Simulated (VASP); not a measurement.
Cd3O2:

```
CELL_PARAMETERS angstrom
-3.69925 3.69925 3.69925
3.69925 -3.69925 3.69925
3.69925 3.69925 -3.69925
ATOMIC_POSITIONS crystal
Cd 0.00000 0.74250 0.74250
Cd 0.00000 0.25750 0.25750
Cd 0.74250 0.00000 0.74250
Cd 0.25750 0.00000 0.25750
Cd 0.74250 0.74250 0.00000
Cd 0.25750 0.25750 0.00000
O 0.00000 0.50000 0.50000
O 0.50000 0.00000 0.50000
O 0.50000 0.50000 0.00000
O 0.00000 0.00000 0.00000
```

The cell was generated, and may not be a known phase.

| Item | Value |
| --- | --- |
| Program | VASP 6.6.1 |
| Task | relaxation of cell and atoms |
| Functional | PBE |
| Potentials or basis | VASP PAW PBE potentials, release 64 (Cd, O) |
| Cutoff | 600 eV |
| k mesh | 3 × 3 × 3 |
| Occupations | gaussian, width 0.2 eV |
| Spin | no spin polarisation |

At the start: pressure 48.0 GPa; volume 20.25 Å³/atom.

How do energy, volume and symmetry change on relaxing?

Over 8 steps the energy falls by 1249.7 meV/atom and the volume is 32.70 Å³/atom (+61.5 %); space group Im-3m (No. 229, to 0.1 Å) before and after.

The path:
| step | energy change (eV) | largest force (eV/Å) | pressure (GPa) | volume (Å³) |
| --- | --- | --- | --- | --- |
| 1 | 0.0000 | 4.2958 | 47.97 | 202.49 |
| 2 | -9.7110 | 0.2875 | -5.87 | 437.20 |
| 3 | -12.2711 | 1.4417 | 2.09 | 317.05 |
| 4 | -12.2859 | 1.3570 | 0.66 | 329.32 |
| 5 | -12.2913 | 1.3799 | 0.98 | 326.37 |
| 6 | -12.4192 | 0.3832 | -1.67 | 337.73 |
| 7 | -12.4658 | 0.1668 | -0.87 | 333.68 |
| 8 | -12.4968 | 0.0404 | -0.28 | 326.97 |

Final structure:
```xyz
10
Lattice="-4.3399 4.3399 4.3399 4.3399 -4.3399 4.3399 4.3399 4.3399 -4.3399" Properties=species:S:1:pos:R:3 pbc="T T T"
Cd    1.9872    4.3399    4.3399
Cd   -1.9872    4.3399    4.3399
Cd    4.3399    1.9872    4.3399
Cd    4.3399   -1.9872    4.3399
Cd    4.3399    4.3399    1.9872
Cd    4.3399    4.3399   -1.9872
O     0.0000    4.3399    4.3399
O     4.3399    0.0000    4.3399
O     4.3399    4.3399    0.0000
O     4.3399    4.3399    4.3399
```

Caveat: the k points lie up to 0.34 Å⁻¹ apart in the final cell, too coarse for converged energies and pressures of a metal; the volume moved by over 15 % at a fixed basis, so the end points are rough; the relaxation stopped at a loose force limit of 0.08 eV/Å, so its end isn't a converged minimum.

Run time: the PBE cell relaxation behind this (10 atoms in its input) took 12 min of wall time on one MPI rank of Intel Xeon 8259CL. Command: `mpirun -np 1 vasp_std > vasp.out`. The host was shared with other jobs.
